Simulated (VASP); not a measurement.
# AlGaC4N4 (Cmmm) in VASP: further runs

AlGaC4N4 is run at these levels: PBE; tasks: single point.

Everything below comes from runs of VASP 6.6.1. Logs are shortened: lines on timing, memory, paths and dates and some standing lists are left out, and cuts for length are marked.

## 1. The cell of the first run

Symmetry: Cmmm, No. 65, orthorhombic system. Conventional cell: a = 8.240 Å, b = 10.742 Å, c = 3.099 Å, α = 90.00°, β = 90.00°, γ = 90.00°. Al (site symmetry mmm) has 6 C at 2.10 to 2.16 Å within 2.8 Å. Within 2.8 Å of Ga (site symmetry mmm) lie 6 N at 2.08 to 2.11 Å. Within 1.6 Å of C (site symmetry m2m) lie 1 N at 1.16 Å. Within 1.6 Å of C (site symmetry 2mm) lie 1 N at 1.22 Å. N (site symmetry m2m) has 1 C at 1.16 Å within 1.6 Å. N (site symmetry 2mm) has 1 C at 1.22 Å within 1.6 Å.

## 2. Single point, PBE

The input, INCAR:

```
SYSTEM = AlGaC4N4
PREC = Accurate ; ENCUT = 1330
EDIFF = 1E-6 ; ISMEAR = 0
SIGMA = 0.1 ; LREAL = .False.
LASPH = .True. ; NELM = 120
ALGO = Normal ; ISIF = 2
LWAVE = .False. ; LCHARG = .True.
GGA = PE ; LELF = .True.
LVHAR = .True. ; NBANDS = 37
GGA_COMPAT = .False.
```

The input, KPOINTS:

```
regular mesh
0
Gamma
  4 4 6
  0 0 0
```

The input, POSCAR:

```
AlGaC4N4
1.0
    4.1198375623     -5.3707782957      0.0000000000
    4.1198375623      5.3707782957      0.0000000000
    0.0000000000      0.0000000000      3.0991216761
Al Ga C N
1 1 4 4
Direct
    0.0000000000      0.0000000000      0.0000000000
    0.5000000000      0.5000000000      0.0000000000
    0.1953903253      0.8046096747      0.0000000000
    0.8046096747      0.1953903253      0.0000000000
    0.1833756711      0.1833756711      0.5000000000
    0.8166243289      0.8166243289      0.5000000000
    0.3037517194      0.6962482806      0.0000000000
    0.6962482806      0.3037517194      0.0000000000
    0.3314344876      0.3314344876      0.5000000000
    0.6685655124      0.6685655124      0.5000000000
```

Potentials or basis: VASP PAW PBE potentials, release 64 (Al, Ga_d, C_h, N_h).

On the command line:

```bash
cat potpaw_PBE.64/Al/POTCAR potpaw_PBE.64/Ga_d/POTCAR potpaw_PBE.64/C_h/POTCAR potpaw_PBE.64/N_h/POTCAR > POTCAR
mpirun -np 1 vasp_std > vasp.out
```

OUTCAR:

```text
SYSTEM = AlGaC4N4
   PREC = Accurate
   ENCUT = 1330
   EDIFF = 1E-6
   ISMEAR = 0
   LREAL = .False.
   LASPH = .True.
   NELM = 120
   ISIF = 2
   GGA = PE

 ion  position               nearest neighbor table
   1  0.000  0.000  0.000-   3 2.10   4 2.10   5 2.16   6 2.16   5 2.16   6 2.16
   2  0.500  0.500  0.000-   9 2.08  10 2.08   9 2.08  10 2.08   7 2.11   8 2.11
   3  0.195  0.805  0.000-   7 1.16   1 2.10
   4  0.805  0.195  0.000-   8 1.16   1 2.10
   5  0.183  0.183  0.500-   9 1.22   1 2.16   1 2.16
   6  0.817  0.817  0.500-  10 1.22   1 2.16   1 2.16
   7  0.304  0.696  0.000-   3 1.16   2 2.11
   8  0.696  0.304  0.000-   4 1.16   2 2.11
   9  0.331  0.331  0.500-   5 1.22   2 2.08   2 2.08
  10  0.669  0.669  0.500-   6 1.22   2 2.08   2 2.08

  LATTYP: Found a base centered orthorhombic cell.
 ALAT       =     8.2396751246
 B/A-ratio  =     1.3036383630
 C/A-ratio  =     0.3761218287

  Lattice vectors:

 A1 = (   4.1198375623,  -5.3707782957,   0.0000000000)
 A2 = (   4.1198375623,   5.3707782957,   0.0000000000)
 A3 = (   0.0000000000,   0.0000000000,   3.0991216761)

Analysis of symmetry for initial positions (statically):
=====================================================================
 Subroutine PRICEL returns:
 Original cell was already a primitive cell.

 Routine SETGRP: Setting up the symmetry group for a
 base centered orthorhombic supercell.

 Subroutine GETGRP returns: Found  8 space group operations
 (whereof  8 operations were pure point group operations)
 out of a pool of  8 trial point group operations.

The static configuration has the point symmetry D_2h.

Analysis of symmetry for dynamics (positions and initial velocities):
=====================================================================
 Subroutine PRICEL returns:
 Original cell was already a primitive cell.

 Routine SETGRP: Setting up the symmetry group for a
 base centered orthorhombic supercell.

 Subroutine GETGRP returns: Found  8 space group operations
 (whereof  8 operations were pure point group operations)
 out of a pool of  8 trial point group operations.

The dynamic configuration has the point symmetry D_2h.

 Subroutine INISYM returns: Found  8 space group operations
 (whereof  8 operations are pure point group operations),
 and found     1 'primitive' translations

----------------------------------------------------------------------------------------

                                     Primitive cell

  volume of cell :     137.1469

  direct lattice vectors                    reciprocal lattice vectors
     4.119837562 -5.370778296  0.000000000     0.121364008 -0.093096377  0.000000000
     4.119837562  5.370778296  0.000000000     0.121364008  0.093096377  0.000000000
     0.000000000  0.000000000  3.099121676     0.000000000  0.000000000  0.322672068

  length of vectors
     6.768923182  6.768923182  3.099121676     0.152958027  0.152958027  0.322672068

  position of ions in fractional coordinates (direct lattice)
     0.000000000  0.000000000  0.000000000
     0.500000000  0.500000000  0.000000000
     0.195390325  0.804609675  0.000000000
     0.804609675  0.195390325  0.000000000
     0.183375671  0.183375671  0.500000000
     0.816624329  0.816624329  0.500000000
     0.303751719  0.696248281  0.000000000
     0.696248281  0.303751719  0.000000000
     0.331434488  0.331434488  0.500000000
     0.668565512  0.668565512  0.500000000

  ion indices of the primitive-cell ions
   primitive index   ion index
                 1           1
                 2           2
                 3           3
                 4           4
                 5           5
                 6           6
                 7           7
                 8           8
                 9           9
                10          10

----------------------------------------------------------------------------------------

 KPOINTS: regular mesh

Automatic generation of k-mesh.
 Grid dimensions read from file:
 generate k-points for:    4    4    6

 Generating k-lattice:

  Cartesian coordinates                     Fractional coordinates (reciprocal lattice)
     0.030341002 -0.023274094  0.000000000     0.250000000  0.000000000  0.000000000
     0.030341002  0.023274094  0.000000000     0.000000000  0.250000000  0.000000000
     0.000000000  0.000000000  0.053778678     0.000000000  0.000000000  0.166666667

  Length of vectors
     0.038239507  0.038239507  0.053778678

  Shift w.r.t. Gamma in fractional coordinates (k-lattice)
     0.000000000  0.000000000  0.000000000

 Subroutine IBZKPT returns following result:
 ===========================================

 Found     28 irreducible k-points:

 Following reciprocal coordinates:
            Coordinates               Weight
  0.000000  0.000000  0.000000      1.000000
  0.250000  0.000000  0.000000      4.000000
  0.500000  0.000000  0.000000      2.000000
  0.250000  0.250000  0.000000      2.000000
  0.500000  0.250000  0.000000      4.000000
 -0.250000  0.250000  0.000000      2.000000
[... 16 lines left out ...]
  0.250000  0.000000  0.500000      4.000000
  0.500000  0.000000  0.500000      2.000000
 [... further k-points ...]
   k-points           NKPTS =     28   k-points in BZ     NKDIM =     28   number of bands    NBANDS=     37
   number of dos      NEDOS =    301   number of ions     NIONS =     10
   total plane-waves  NPLWV = 282240
   dimension x,y,z NGX =    84 NGY =   84 NGZ =   40
   dimension x,y,z NGXF=   168 NGYF=  168 NGZF=   80
   ions per type =               1   1   4   4
   NGX,Y,Z   is equivalent  to a cutoff of  20.63, 20.63, 21.46 a.u.
   NGXF,Y,Z  is equivalent  to a cutoff of  41.26, 41.26, 42.91 a.u.
 SYSTEM =  AlGaC4N4
   PREC   = accura    normal or accurate (medium, high low for compatibility)
   ISTART =      0    job   : 0-new  1-cont  2-samecut
   ICHARG =      2    charge: 1-file 2-atom 10-const
   ISPIN  =      1    spin polarized calculation?
   LNONCOLLINEAR =      F non collinear calculations
   LSORBIT =      F    spin-orbit coupling
   LASPH  =      T    aspherical Exc in radial PAW
   ENCUT  = 1330.0 eV  97.75 Ry    9.89 a.u.  20.13 20.13  9.22*2*pi/ulx,y,z
   NELM   =    120;   NELMIN=  2; NELMDL= -5     # of ELM steps
   EDIFF  = 0.1E-05   stopping-criterion for ELM
   LREAL  =      F    real-space projection
   EDIFFG = 0.1E-04   stopping-criterion for IOM
   NSW    =      0    number of steps for IOM
   IBRION =     -1    ionic relax: 0-MD 1-quasi-New 2-CG
   NFREE  =      0    steps in history (QN), initial steepest desc. (CG)
   ISIF   =      2    stress and relaxation
   ISYM   =      2    0-nonsym 1-usesym 2-fastsym
   POTIM  = 0.5000    time-step for ionic-motion
   TEBEG  =    0.0;   TEEND  =   0.0 temperature during run
   PSTRESS=    0.0 pullay stress
   NELECT =      52.0000    total number of electrons
   NUPDOWN=      -1.0000    fix difference up-down
   EMIN   =  10.00;   EMAX   =-10.00  energy-range for DOS
   EFERMI =   0.00;   METHOD = LEGACY
   ISMEAR =     0;   SIGMA  =   0.10  broadening in eV -4-tet -1-fermi 0-gaus
   EFERMI_NEDOS =   21; number of points for ismear=-14 and -15
   IALGO  =     38    algorithm
   IMIX   =      4    mixing-type and parameters
     AMIX     =   0.40;   BMIX     =  1.00
     AMIX_MAG =   1.60;   BMIX_MAG =  1.00
  volume/ion in A,a.u.               =      13.71        92.55
  Fermi-wavevector in a.u.,A,eV,Ry     =   1.184897  2.239131 19.102323  1.403981
  Thomas-Fermi vector in A             =   2.321102
   LORBIT       =      0    0 simple, 1 ext, 2 COOP (PROOUT), +10 PAW based schemes
   GGA     = PE    functional components
   LHFCALC =     F    Hartree Fock is set to
   AEXX    =    0.0000 exact exchange contribution
   IVDW    =     0    specifies the selected vdW correction
   LEPSILON=     F    determine dielectric tensor
   LRPA    =     F    only Hartree local field effects (RPA)
 non-spin polarized calculation
 Gauss-broadening in eV      SIGMA  =   0.10
  energy-cutoff  :     1330.00
  volume of cell :      137.15
 maximum number of plane-waves:     15160
 NGX is ok and might be reduce to    84

 number of electron      52.0000000 magnetization

 Free energy of the ion-electron system (eV)
  ---------------------------------------------------
  ext. energy  EPLUGINS =         0.00000000
  ---------------------------------------------------
  free energy    TOTEN  =       -74.13809585 eV

  energy without entropy =      -74.13436320  energy(sigma->0) =      -74.13622952

 E-fermi :   3.1458     XC(G=0):  -9.0129

 val. band max:        3.0398431640   @ k =   0.2500   0.0000   0.3333
 cond. band min:       3.1873063871   @ k =   0.0000   0.0000   0.3333
 fundamental gap:      0.1474632231
 Fermi energy:         3.1457816274

 k-point     1 :       0.0000    0.0000    0.0000
  band No.  band energies     occupation
      1     -16.1279      2.00000
      2     -15.7320      2.00000
      3     -15.4311      2.00000
      4     -15.4096      2.00000
      5     -12.3133      2.00000
      6     -12.1646      2.00000
[... 29 lines left out ...]
     36       9.9341      0.00000
     37      10.4461      0.00000

 k-point     2 :       0.2500    0.0000    0.0000
  band No.  band energies     occupation
      1     -16.1050      2.00000
      2     -15.7488      2.00000
      3     -15.4363      2.00000
      4     -15.4176      2.00000
      5     -12.3139      2.00000
      6     -12.1646      2.00000
[... 29 lines left out ...]
     36       9.6173      0.00000
     37      10.2448      0.00000

 k-point     3 :       0.5000    0.0000    0.0000
  band No.  band energies     occupation
      1     -16.0785      2.00000
      2     -15.7704      2.00000
      3     -15.4351      2.00000
      4     -15.4308      2.00000
      5     -12.3145      2.00000
      6     -12.1646      2.00000
[... 29 lines left out ...]
     36       9.5379      0.00000
     37       9.5563      0.00000

 k-point     4 :       0.2500    0.2500    0.0000
  band No.  band energies     occupation
      1     -16.0795      2.00000
      2     -15.7681      2.00000
      3     -15.4430      2.00000
      4     -15.4241      2.00000
      5     -12.3147      2.00000
      6     -12.1646      2.00000
[... 29 lines left out ...]
     36       9.4673      0.00000
     37       9.9549      0.00000
[... 683 lines left out ...]
      1     -15.5415      2.00000
      2     -15.5214      2.00000
      3     -15.2327      2.00000
      4     -15.1670      2.00000
      5     -12.1602      2.00000
      6     -12.1126      2.00000
[... 29 lines left out ...]
     36      10.8945      0.00000
     37      11.2556      0.00000

 k-point    23 :       0.2500    0.0000    0.5000
  band No.  band energies     occupation
      1     -15.5475      2.00000
      2     -15.5149      2.00000
      3     -15.2278      2.00000
      4     -15.1717      2.00000
      5     -12.1594      2.00000
      6     -12.1128      2.00000
[... 29 lines left out ...]
     36      11.0279      0.00000
     37      11.2600      0.00000

 k-point    24 :       0.5000    0.0000    0.5000
  band No.  band energies     occupation
      1     -15.5518      2.00000
      2     -15.5101      2.00000
      3     -15.2220      2.00000
      4     -15.1774      2.00000
      5     -12.1587      2.00000
      6     -12.1153      2.00000
[... 29 lines left out ...]
     36      11.2434      0.00000
     37      11.2895      0.00000

 [... further k-points ...]
[... 5 lines left out ...]
  --------------------------------------------------------------------------------------
  -------------------------------------------------------------------------------------
  Total       -0.0265811      0.0339918     -0.0980835     -0.0000000      0.0000000      0.0000000
  in kB       -0.3105262      0.3970985     -1.1458316     -0.0000000      0.0000000      0.0000000
  external PRESSURE =      -0.3530864 kB  Pullay stress =       0.0000000 kB

 VOLUME and BASIS-vectors are now :
 -----------------------------------------------------------------------------
  energy-cutoff  :     1330.00
  volume of cell :      137.15
      direct lattice vectors                 reciprocal lattice vectors
     4.119837562 -5.370778296  0.000000000     0.121364008 -0.093096377  0.000000000
     4.119837562  5.370778296  0.000000000     0.121364008  0.093096377  0.000000000
     0.000000000  0.000000000  3.099121676     0.000000000  0.000000000  0.322672068

 POSITION                                       TOTAL-FORCE (eV/Angst)
 -----------------------------------------------------------------------------------
      0.00000      0.00000      0.00000        -0.000000     -0.000000      0.000000
      4.11984      0.00000      0.00000        -0.000000      0.000000      0.000000
      4.11984      3.27198      0.00000        -0.000000      0.018003     -0.000000
      4.11984     -3.27198      0.00000        -0.000000     -0.018003      0.000000
      1.51096      0.00000      1.54956        -0.007994      0.000000      0.000000
      6.72872      0.00000      1.54956         0.007994      0.000000      0.000000
      4.11984      2.10801      0.00000        -0.000000     -0.009147      0.000000
      4.11984     -2.10801      0.00000        -0.000000      0.009147      0.000000
      2.73091      0.00000      1.54956        -0.028194      0.000000     -0.000000
      5.50876      0.00000      1.54956         0.028194      0.000000      0.000000
 -----------------------------------------------------------------------------------
    total drift:                               -0.000000     -0.000000      0.000000

  FREE ENERGIE OF THE ION-ELECTRON SYSTEM (eV)
  ---------------------------------------------------
  free  energy   TOTEN  =       -74.1380958454 eV

  energy  without entropy=      -74.1343632018  energy(sigma->0) =      -74.13622952
```

It took 12 min on 1 thread of Intel Xeon Platinum 8259CL at 2.50GHz (Skylake/Cascade Lake), shared host; peak memory 0.94 GiB.

Results:

```
Free energy            : -74.1381 eV
Pressure               : 0.0 GPa
Largest force          : 0.028 eV/Å
Band gap on the k mesh : zero (bands 26 and 27 overlap by 2.64 eV)
```

Forces in eV/Å, atoms in the order of the input:
```
Al   0.000  0.000  0.000
Ga   0.000  0.000  0.000
C    0.000  0.018  0.000
C    0.000 -0.018  0.000
C   -0.008  0.000  0.000
C    0.008  0.000  0.000
N    0.000 -0.009  0.000
N    0.000  0.009  0.000
N   -0.028  0.000  0.000
N    0.028  0.000  0.000
```

Stress tensor (GPa, compression positive):
```
-0.03  0.00  0.00
 0.00  0.04  0.00
 0.00  0.00 -0.11
```

(Part 1 of 2 ends here.)

The gap in the log of VASP goes by the Fermi energy; the results here count the filled bands.